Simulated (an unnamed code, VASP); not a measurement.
**WS2: VASP beside the unnamed code**

The input INCAR:

```
  PREC = Accurate
  ENCUT = 600
  EDIFF = 1E-6
  ISMEAR = 0
  SIGMA = 0.02
  LREAL = False
  LASPH = True
  NELM = 100
  ALGO = Normal
  ISIF = 3
  LWAVE = False
  LCHARG = False
  GGA = PE
  IBRION = 2
  NSW = 100
  EDIFFG = -0.005
```

Contents of KPOINTS:

```
regular mesh
0
Gamma
  12 12 12
```

The input POSCAR:

```
WS2
1.0
    1.5936872858      0.9201157835      7.0043961980
   -1.5936872858      0.9201157835      7.0043961980
    0.0000000000     -1.8402315669      7.0043961980
W S
1 2
Direct
   -0.0006812775     -0.0006812775     -0.0006812775
    0.7407191492      0.7407191492      0.7407191492
    0.5912621284      0.5912621284      0.5912621284
```

Input for the unnamed code:

```yaml
crystal:
  lattice:
    - [1.5936872793, 0.9201157797, 7.0043960164]
    - [-1.5936872793, 0.9201157797, 7.0043960164]
    - [0.0, -1.8402315594, 7.0043960164]
  atoms:
    - { symbol: W, position: [-0.0006812776, -0.0006812776, -0.0006812776] }
    - { symbol: S, position: [0.7407191517, 0.7407191517, 0.7407191517] }
    - { symbol: S, position: [0.5912621259, 0.5912621259, 0.5912621259] }
basis:
  ecutwfc: 420
kpoints:
  mp_grid: { grid: [12, 12, 12] }
hamiltonian:
  xc: pbe
scf:
  occupations: { method: gaussian, width: 0.02 }
output:
  forces: true
  stress: true
  eigenvalues: true
relax:
  adjacent_minimum: "off"
  f_tol: 0.005
  max_steps: 80
  cell: { stress_tol: 0.05 }
```

Alike in both runs: task relaxation of cell and atoms; functional PBE; k mesh 12 × 12 × 12; occupations gaussian, width 0.02 eV; no spin polarisation.

|  | VASP | unnamed code |
| --- | --- | --- |
| version | VASP 6.6.1 | unnamed code |
| potentials or method | VASP PAW PBE potentials, release 64 (W_sv, S) | scalar-relativistic, plane waves, PAW |
| plane-wave cutoff (eV) | 600 | 420 |
| valence electrons in the cell | 26 | 26 |

```csv
,VASP,unnamed code,unnamed code less VASP
"gap on the k mesh at the Fermi level, each at its own relaxed structure (eV)",1.59,1.62,+0.036
relaxed volume (Å³/atom),21.18,21.76,+0.581
relaxed length of the cell vector where the two differ most in proportion (Å),7.449,7.643,+0.1941
```

Spin-orbit coupling is off throughout.

Time and hardware:

|  | VASP | unnamed code |
| --- | --- | --- |
| wall time | not given | 6.0 min |
| run on | 1 core | 1 thread |
| processor | Intel Xeon 6975P-C (Granite Rapids) | Intel Xeon at 2.5 GHz (Skylake/Cascade Lake) |
| launch command | `mpirun -np 1 vasp_std > vasp.out` | `dft run input.yaml --threads 1 --pin off --max-ram 2560MiB --backend cpu --events-out ev --progress --plain --runs-dir out` |

Each time is that of a single run on a host shared with other jobs, which can slow it. The unnamed code's time covers its whole relaxation, of 7 steps. The unnamed code was a development build.
